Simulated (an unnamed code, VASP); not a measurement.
**Two plane-wave programs on ZnS**

POSCAR

```
ZnS
1.0
    3.8099159938      0.0000000000      0.0000000000
   -1.9049579969      3.2994840369      0.0000000000
    0.0000000000      0.0000000000     24.9090590531
Zn S
8 8
Direct
    0.0000000000      0.0000000000      0.0000322154
    0.0000000000      0.0000000000      0.5000322154
    0.3333333333      0.6666666667      0.1249373600
    0.6666666667      0.3333333333      0.6249373600
    0.3333333333      0.6666666667      0.3751473872
    0.6666666667      0.3333333333      0.8751473872
    0.3333333333      0.6666666667      0.7500376034
    0.6666666667      0.3333333333      0.2500376034
    0.0000000000      0.0000000000      0.0937272802
    0.0000000000      0.0000000000      0.5937272802
    0.3333333333      0.6666666667      0.2186228992
    0.6666666667      0.3333333333      0.7186228992
    0.3333333333      0.6666666667      0.4688137861
    0.6666666667      0.3333333333      0.9688137861
    0.3333333333      0.6666666667      0.8438814685
    0.6666666667      0.3333333333      0.3438814685
```

The input INCAR.step1:

```
SYSTEM = ZnS
PREC = Accurate ; ENCUT = 520
ISMEAR = 0 ; SIGMA = 0.02
LREAL = Auto ; LASPH = .True.
NELM = 80 ; NBANDS = 86
GGA = PE ; ALGO = Normal
EDIFF = 1E-4 ; LWAVE = .True.
LCHARG = .False.
```

The input INCAR.step2:

```
SYSTEM = ZnS
PREC = Accurate ; ENCUT = 520
EDIFF = 1E-7 ; ISMEAR = 0
SIGMA = 0.02 ; LREAL = Auto
LASPH = .True. ; NELM = 80
ALGO = Normal ; ISIF = 2
LWAVE = .False. ; LCHARG = .False.
METAGGA = R2SCAN ; LMIXTAU = .True.
NBANDS = 86 ; ISTART = 1
```

File KPOINTS:

```
Automatic mesh
0
Gamma
  6 6 1
  0 0 0
```

Input for the unnamed code:

```yaml
crystal:
  lattice:
    - [3.8099159938, 0.0, 0.0]
    - [-1.9049579969, 3.2994840369, 0.0]
    - [0.0, 0.0, 24.9090590531]
  atoms:
    - { symbol: Zn, position: [0.0, 0.0, 3.22154e-05] }
    - { symbol: Zn, position: [0.0, 0.0, 0.5000322154] }
    - { symbol: Zn, position: [0.3333333333, 0.6666666667, 0.12493736] }
    - { symbol: Zn, position: [0.6666666667, 0.3333333333, 0.62493736] }
    - { symbol: Zn, position: [0.3333333333, 0.6666666667, 0.3751473872] }
    - { symbol: Zn, position: [0.6666666667, 0.3333333333, 0.8751473872] }
    - { symbol: Zn, position: [0.3333333333, 0.6666666667, 0.7500376034] }
    - { symbol: Zn, position: [0.6666666667, 0.3333333333, 0.2500376034] }
    - { symbol: S, position: [0.0, 0.0, 0.0937272802] }
    - { symbol: S, position: [0.0, 0.0, 0.5937272802] }
    - { symbol: S, position: [0.3333333333, 0.6666666667, 0.2186228992] }
    - { symbol: S, position: [0.6666666667, 0.3333333333, 0.7186228992] }
    - { symbol: S, position: [0.3333333333, 0.6666666667, 0.4688137861] }
    - { symbol: S, position: [0.6666666667, 0.3333333333, 0.9688137861] }
    - { symbol: S, position: [0.3333333333, 0.6666666667, 0.8438814685] }
    - { symbol: S, position: [0.6666666667, 0.3333333333, 0.3438814685] }
basis:
  ecutwfc: 500
kpoints:
  mp_grid: { grid: [6, 6, 1] }
  band_path:
    path:
      - [[0.0, 0.0, 0.0], [0.5, 0.0, 0.0], [0.33333333, 0.33333333, 0.0], [0.0, 0.0, 0.0], [0.0, 0.0, 0.5], [0.5, 0.0, 0.5], [0.33333333, 0.33333333, 0.5], [0.0, 0.0, 0.5]]
      - [[0.5, 0.0, 0.5], [0.5, 0.0, 0.0]]
      - [[0.33333333, 0.33333333, 0.5], [0.33333333, 0.33333333, 0.0]]
    npoints: 10
hamiltonian:
  xc: r2scan
scf:
  occupations: { method: gaussian, width: 0.02 }
  n_extra_bands: 40
output:
  forces: true
  stress: true
  eigenvalues: true
  populations: true
  dos: { projected: true, de: 0.02, nscf_kmesh: { grid: [9, 9, 2] } }
  bader: false
  write_density: true
  write_potential: true
  elf: true
  volumetric_format: npy
```

Alike in both runs: task single point; functional r2SCAN; k mesh 6 × 6 × 1; occupations gaussian, width 0.02 eV; no spin polarisation.

```csv
,VASP,unnamed code
version,VASP 6.6.1,unnamed code
potentials or method,"VASP PAW PBE potentials, release 64 (Zn, S)","scalar-relativistic, plane waves, PAW"
plane-wave cutoff (eV),520,500
valence electrons in the cell,144,144
```

|  | VASP | unnamed code | unnamed code less VASP |
| --- | --- | --- | --- |
| gap on the k mesh at the Fermi level (eV) | 2.73 | 2.72 | -0.011 |
| least direct gap on the mesh (eV) | 2.73 | 2.72 | -0.011 |
| pressure (GPa) | 0.0 | 0.0 | -0.03 |

VASP's potentials were made for PBE, not for r2SCAN. With one functional, cell and mesh, what is left measures potentials, basis and numerics.

Run times:

|  | unnamed code | VASP |
| --- | --- | --- |
| wall time | 194 s | not given |
| run on | 4 threads | 1 core |
| processor | Intel Xeon at 2.5 GHz (Skylake/Cascade Lake) | Intel Xeon 8259CL |
| launch command | `dft run input.yaml --threads 4 --pin off --max-ram 10240MiB --backend cpu --events-out ev --progress --plain --runs-dir out` | `mpirun -np 1 vasp_std > vasp.out` |

Each time is that of a single run on a host shared with other jobs, which can slow it. A run may also have computed things that aren't shown. The unnamed code was a development build. These times show the scale of the cost.
